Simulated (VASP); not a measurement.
Input of a VASP 6.6.1 run:

The input INCAR:

```
SYSTEM = SrSmBr4
ALGO = All ; EDIFF = 1E-6
ENCUT = 690 ; GGA = PE
GGA_COMPAT = .FALSE. ; ISEARCH = 1
ISIF = 2 ; ISMEAR = 0
KPAR = 4 ; LASPH = .TRUE.
LCHARG = .FALSE. ; LMAXMIX = 6
LREAL = .FALSE. ; LWAVE = .FALSE.
NBANDS = 36 ; NELM = 300
PREC = Accurate ; SIGMA = 0.1
```

Contents of KPOINTS:

```
k-points
0
G
  4 4 4
  0 0 0
```

Contents of POSCAR:

```
SrSmBr4
1.0
    0.0000000000      4.5090681400      4.5090681400
    4.5090681400      0.0000000000      4.5090681400
    4.5090681400      4.5090681400      0.0000000000
Sr Sm Br
1 1 4
Direct
    0.0000000000      0.0000000000      0.0000000000
    0.7500000000      0.7500000000      0.7500000000
    0.3750000000      0.3750000000      0.8750000000
    0.3750000000      0.8750000000      0.3750000000
    0.8750000000      0.3750000000      0.3750000000
    0.3750000000      0.3750000000      0.3750000000
```

Potentials or basis: VASP PAW PBE potentials, release 64 (Sr_sv, Sm, Br).

Command:

```sh
$ cat potpaw_PBE.64/Sr_sv/POTCAR potpaw_PBE.64/Sm/POTCAR potpaw_PBE.64/Br/POTCAR > POTCAR
$ mpirun -np 4 vasp_std > vasp.out
```

Question: Predict the band gap on the k mesh.

Answer: Zero (bands 27 and 28 overlap by 0.12 eV).

Question: Estimate the pressure.

Answer: 2.4 GPa.

Caveat: spin-orbit coupling is left out, which moves the levels of the heavy elements; the run has no spin polarisation; semilocal functionals describe open f shells poorly, which spoils levels, moments and volumes. Spin polarisation is off, so any magnetic state and its effect on volume and gap are missing.

Run time: the PBE single point behind this (6 atoms in its input) took 4.2 min of wall time on 4 MPI ranks of Intel Xeon Platinum 8488C (Sapphire Rapids). The host was shared with other jobs, which can slow a run.
